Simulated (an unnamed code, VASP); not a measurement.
One calculation of MoSe, two programs

```
Mo Se
1.0
     0.00000    2.99922    2.99922
     2.99922    0.00000    2.99922
     2.99922    2.99922    0.00000
Mo Se
1 1
Direct
  0.00000 0.00000 0.00000
  0.25000 0.25000 0.25000
```

Alike in both runs: functional r2SCAN; k mesh 12 × 12 × 12; occupations gaussian, width 0.1 eV; no spin polarisation; Hubbard terms Mo d U = 4.38 eV.

The unnamed code relaxed the structure, and its values are those at the end. VASP's run is a single point on that final structure, the one shown.

```csv
,VASP,unnamed code
version,VASP 6.6.1,unnamed code
potentials or method,"VASP PAW PBE potentials, release 64 (Mo_sv, Se)","scalar-relativistic, plane waves, PAW"
plane-wave cutoff (eV),520,500
valence electrons in the cell,20,30
```

```tsv
	VASP	unnamed code	unnamed code less VASP
gap on the k mesh at the Fermi level (eV)	0.42	1.30	+0.886
least direct gap on the mesh (eV)	0.43	1.35	+0.927
pressure (GPa)	-0.2	0.0	+0.20
```

VASP's potentials were made for PBE, not for r2SCAN. The programs project onto different local orbitals, so the same U acts differently, and such runs can settle in different states. VASP's potentials hold 20 valence electrons a cell and the unnamed code's 30, so a difference there can come from the potentials and not from the codes.

How long it took:

- unnamed code: 121 s of wall time on 1 thread of an Arm Neoverse V1, started by `dft run input.yaml --threads 1 --pin off --max-ram 2560MiB --backend cpu --events-out ev --progress --plain --runs-dir out`.

Each run was timed once on a host shared with other jobs, which can slow it. The unnamed code's time covers its whole relaxation, of 5 steps. The unnamed code was a development build. These times show the scale of the cost.
